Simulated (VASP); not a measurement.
# HfMg3 (Pm-3m) in VASP: vibrations by perturbation theory with PBE

Aim: the vibrations by perturbation theory of HfMg3 with PBE.

Program: VASP 6.6.1. These are calculated values, not measurements. Logs are shortened: lines on timing, memory, paths and dates and some standing lists are left out, and cuts for length are marked.

**1. The cell of the first run**

Symmetry: Pm-3m, No. 221, cubic system. The conventional cell has a = 4.433 Å, b = 4.433 Å, c = 4.433 Å, α = 90.00°, β = 90.00°, γ = 90.00°. Mg (site symmetry 4/mmm) has 8 Mg at 3.13 Å and 4 Hf at 3.13 Å within 4.1 Å. Hf (site symmetry m-3m) has 12 Mg at 3.13 Å within 4.1 Å.

**2. Vibrations by perturbation theory, PBE**

The input, INCAR:

```
SYSTEM = HfMg3
ALGO = Normal
EDIFF = 1E-8
ENCUT = 600
GGA = PE
GGA_COMPAT = .False.
IBRION = 8
ISIF = 2
ISMEAR = -1
LASPH = .True.
LCHARG = .True.
LREAL = .False.
LWAVE = .False.
NELM = 120
NSW = 1
PREC = Accurate
SIGMA = 0.15
```

The input, KPOINTS:

```
k-points
0
Gamma
  6 6 6
  0 0 0
```

The input, POSCAR:

```
HfMg3
1.0
    4.4333800000      0.0000000000      0.0000000000
    0.0000000000      4.4333800000      0.0000000000
    0.0000000000      0.0000000000      4.4333800000
Mg Hf
3 1
Direct
    0.5000000000      0.5000000000      0.0000000000
    0.5000000000      0.0000000000      0.5000000000
    0.0000000000      0.5000000000      0.5000000000
    0.0000000000      0.0000000000      0.0000000000
```

Potentials or basis: VASP PAW PBE potentials, release 64 (Mg, Hf_pv).

Run with:

```console
$ cat potpaw_PBE.64/Mg/POTCAR potpaw_PBE.64/Hf_pv/POTCAR > POTCAR
$ mpirun -np 1 vasp_std > vasp.out
```

OUTCAR:

```text
SYSTEM = HfMg3
   EDIFF = 1E-8
   ENCUT = 600
   GGA = PE
   IBRION = 8
   ISIF = 2
   ISMEAR = -1
   LASPH = .True.
   LREAL = .False.
   NELM = 120
   NSW = 1
   PREC = Accurate

 ion  position               nearest neighbor table
   1  0.500  0.500  0.000-   2 3.13   3 3.13   4 3.13   2 3.13   3 3.13   2 3.13   4 3.13   2 3.13
                             3 3.13   4 3.13   3 3.13   4 3.13
   2  0.500  0.000  0.500-   1 3.13   3 3.13   4 3.13   1 3.13   4 3.13   1 3.13   3 3.13   1 3.13
                             3 3.13   4 3.13   4 3.13   3 3.13
   3  0.000  0.500  0.500-   1 3.13   2 3.13   4 3.13   1 3.13   4 3.13   2 3.13   4 3.13   4 3.13
                             1 3.13   2 3.13   1 3.13   2 3.13
   4  0.000  0.000  0.000-   1 3.13   2 3.13   3 3.13   2 3.13   3 3.13   1 3.13   3 3.13   3 3.13
                             1 3.13   2 3.13   2 3.13   1 3.13

  LATTYP: Found a simple cubic cell.
 ALAT       =     4.4333800000

  Lattice vectors:

 A1 = (   4.4333800000,   0.0000000000,   0.0000000000)
 A2 = (   0.0000000000,   4.4333800000,   0.0000000000)
 A3 = (   0.0000000000,   0.0000000000,   4.4333800000)

Analysis of symmetry for initial positions (statically):
=====================================================================
 Subroutine PRICEL returns:
 Original cell was already a primitive cell.

 Routine SETGRP: Setting up the symmetry group for a
 simple cubic supercell.

 Subroutine GETGRP returns: Found 48 space group operations
 (whereof 48 operations were pure point group operations)
 out of a pool of 48 trial point group operations.

The static configuration has the point symmetry O_h .

Analysis of symmetry for dynamics (positions and initial velocities):
=====================================================================
 Subroutine PRICEL returns:
 Original cell was already a primitive cell.

 Routine SETGRP: Setting up the symmetry group for a
 simple cubic supercell.

 Subroutine GETGRP returns: Found 48 space group operations
 (whereof 48 operations were pure point group operations)
 out of a pool of 48 trial point group operations.

The dynamic configuration has the point symmetry O_h .

 Subroutine INISYM returns: Found 48 space group operations
 (whereof 48 operations are pure point group operations),
 and found     1 'primitive' translations

----------------------------------------------------------------------------------------

                                     Primitive cell

  volume of cell :      87.1375

  direct lattice vectors                    reciprocal lattice vectors
     4.433380000  0.000000000  0.000000000     0.225561535  0.000000000  0.000000000
     0.000000000  4.433380000  0.000000000     0.000000000  0.225561535  0.000000000
     0.000000000  0.000000000  4.433380000     0.000000000  0.000000000  0.225561535

  length of vectors
     4.433380000  4.433380000  4.433380000     0.225561535  0.225561535  0.225561535

  position of ions in fractional coordinates (direct lattice)
     0.500000000  0.500000000  0.000000000
     0.500000000  0.000000000  0.500000000
     0.000000000  0.500000000  0.500000000
     0.000000000  0.000000000  0.000000000

  ion indices of the primitive-cell ions
   primitive index   ion index
                 1           1
                 2           2
                 3           3
                 4           4

[... 130 lines left out ...]
      6       1.8854      1.99935
      7       3.6805      0.03818
      8       3.6805      0.03818
      9       3.6805      0.03818
     10       4.3481      0.00045
     11       4.3481      0.00045
     12       4.3481      0.00045
[... 271 lines left out ...]
 k-point    20 :       0.5000    0.5000    0.5000
  band No.  band energies     occupation
      1     -27.9383      2.00000
      2     -27.9383      2.00000
      3     -27.9383      2.00000
      4       0.8743      2.00000
      5       0.8743      2.00000
      6       0.8743      2.00000
      7       1.6446      1.99987
      8       2.2666      1.99175
      9       2.2666      1.99175
     10       2.2666      1.99175
     11       2.8296      1.69968
     12       5.5045      0.00000

------------------------ aborting loop because EDIFF is reached ----------------------------------------

  FORCE on cell =-STRESS in cart. coord.  units (eV):
  Direction    XX          YY          ZZ          XY          YZ          ZX
  --------------------------------------------------------------------------------------
  -------------------------------------------------------------------------------------
  Total        0.0594272      0.0594272      0.0594272     -0.0000000     -0.0000000      0.0000000
  in kB        1.0926745      1.0926745      1.0926745     -0.0000000     -0.0000000      0.0000000
  external PRESSURE =       1.0926745 kB  Pullay stress =       0.0000000 kB

 VOLUME and BASIS-vectors are now :
 -----------------------------------------------------------------------------
  energy-cutoff  :      600.00
  volume of cell :       87.14
      direct lattice vectors                 reciprocal lattice vectors
     4.433380000  0.000000000  0.000000000     0.225561535  0.000000000  0.000000000
     0.000000000  4.433380000  0.000000000     0.000000000  0.225561535  0.000000000
     0.000000000  0.000000000  4.433380000     0.000000000  0.000000000  0.225561535

 POSITION                                       TOTAL-FORCE (eV/Angst)
 -----------------------------------------------------------------------------------
      2.21669      2.21669      0.00000         0.000000      0.000000      0.000000
      2.21669      0.00000      2.21669         0.000000      0.000000      0.000000
      0.00000      2.21669      2.21669         0.000000      0.000000      0.000000
      0.00000      0.00000      0.00000         0.000000      0.000000      0.000000
 -----------------------------------------------------------------------------------
    total drift:                                0.000000     -0.000000     -0.000000

  FREE ENERGIE OF THE ION-ELECTRON SYSTEM (eV)
  ---------------------------------------------------
  free  energy   TOTEN  =       -13.9977109547 eV

  energy  without entropy=      -13.7690578443  energy(sigma->0) =      -13.88338440

[... ionic steps 2 to 12 ...]

--------------------------------------- Ionic step       13  -------------------------------------------

 Free energy of the ion-electron system (eV)
  ---------------------------------------------------
  ---------------------------------------------------
  free energy    TOTEN  =        -0.22995914 eV

  energy without entropy =       -0.22995916

------------------------ aborting loop because EDIFF is reached ----------------------------------------

 INTERNAL STRAIN TENSOR  FOR ION    4  DIRECTION 1   (eV/Angst):
 -----------------------------------------------------------------------------
    -0.02837  0.00000  0.00000
     0.00000  0.00296  0.00000
    -0.00000  0.00000  0.00296

 INTERNAL STRAIN TENSOR FOR ION    4 for displacements in x,y,z  (eV/Angst):
          X           Y           Z          XY          YZ          ZX
  --------------------------------------------------------------------------------
  x     0.00000     0.00000     0.00000     0.00000     0.00000     0.00000
  y     0.00000     0.00000     0.00000     0.00000     0.00000     0.00000
  z     0.00000     0.00000     0.00000     0.00000     0.00000     0.00000

 SECOND DERIVATIVES (NOT SYMMETRIZED)
 ------------------------------------
               1X          1Y          1Z          2X          2Y          2Z          3X          3Y          3Z          4X          4Y          4Z
  1X    -4.436105    0.000000    0.000000    0.202040    0.000000    0.000000    1.425100    0.000000    0.000000    2.808965    0.000000    0.000000
  1Y     0.000000   -4.436105    0.000000    0.000000    1.425100    0.000000    0.000000    0.202040    0.000000    0.000000    2.808965    0.000000
  1Z    -0.000000   -0.000000   -3.738154    0.000000   -0.000000    1.426552   -0.000000    0.000000    1.426552    0.000000    0.000000    0.885050
  2X     0.202040    0.000000    0.000000   -4.436105    0.000000    0.000000    1.425100    0.000000    0.000000    2.808965    0.000000    0.000000
  2Y    -0.000000    1.426552    0.000000    0.000000   -3.738154    0.000000   -0.000000    1.426552   -0.000000    0.000000    0.885050    0.000000
  2Z     0.000000    0.000000    1.425100    0.000000    0.000000   -4.436105    0.000000    0.000000    0.202040    0.000000    0.000000    2.808965
  3X     1.426552   -0.000000    0.000000    1.426552   -0.000000   -0.000000   -3.738154    0.000000   -0.000000    0.885050    0.000000    0.000000
  3Y     0.000000    0.202040    0.000000    0.000000    1.425100    0.000000    0.000000   -4.436105    0.000000    0.000000    2.808965    0.000000
  3Z     0.000000    0.000000    1.425100    0.000000    0.000000    0.202040    0.000000    0.000000   -4.436105    0.000000    0.000000    2.808965
  4X     2.809774    0.000000   -0.000000    2.809774    0.000000   -0.000000    0.884930   -0.000000    0.000000   -6.504478   -0.000000   -0.000000
  4Y    -0.000000    2.809774    0.000000   -0.000000    0.884930    0.000000    0.000000    2.809774   -0.000000   -0.000000   -6.504478   -0.000000
  4Z     0.000000    0.000000    0.884930   -0.000000   -0.000000    2.809774    0.000000   -0.000000    2.809774   -0.000000   -0.000000   -6.504478

 Eigenvectors and eigenvalues of the dynamical matrix
 ----------------------------------------------------

   1 f  =    7.880001 THz    49.511508 2PiTHz  262.848548 cm-1    32.589052 meV
             X         Y         Z           dx          dy          dz
      2.216690  2.216690  0.000000     0.359043    0.409237    0.000000
      2.216690  0.000000  2.216690     0.359043   -0.461190    0.000000
      0.000000  2.216690  2.216690    -0.404624    0.409237   -0.000000
      0.000000  0.000000  0.000000    -0.115758   -0.131941    0.000000
[... 71 lines left out ...]
  12 f/i=    0.000885 THz     0.005563 2PiTHz    0.029533 cm-1     0.003662 meV
             X         Y         Z           dx          dy          dz
      2.216690  2.216690  0.000000     0.064649    0.198360    0.230511
      2.216690  0.000000  2.216690     0.064649    0.198272    0.230614
      0.000000  2.216690  2.216690     0.064620    0.198360    0.230614
      0.000000  0.000000  0.000000     0.175165    0.537449    0.624840

--------------------------------------------------------------------------------------------------------

 ELASTIC MODULI CONTR FROM IONIC RELAXATION (kBar)
 Direction    XX          YY          ZZ          XY          YZ          ZX
 --------------------------------------------------------------------------------
 XX           0.0000      0.0000      0.0000      0.0000      0.0000      0.0000
 YY           0.0000      0.0000      0.0000      0.0000      0.0000      0.0000
 ZZ           0.0000      0.0000      0.0000      0.0000      0.0000      0.0000
 XY           0.0000      0.0000      0.0000      0.0000      0.0000      0.0000
 YZ           0.0000      0.0000      0.0000      0.0000      0.0000      0.0000
 ZX           0.0000      0.0000      0.0000      0.0000      0.0000      0.0000
 --------------------------------------------------------------------------------
```

Run time: 4.1 min. Hardware: 1 thread of Intel Xeon (Emerald Rapids), shared host; peak memory 0.39 GiB.

What came out:

* Highest phonon frequency at Γ: 263 cm⁻¹

Phonon frequencies in cm⁻¹ (negative: imaginary):
| q point | frequencies |
| --- | --- |
| (0.000, 0.000, 0.000) | 0 0 0 173 173 173 228 228 228 263 263 263 |

Caveat: spin-orbit coupling is left out, which moves the levels of the heavy elements.
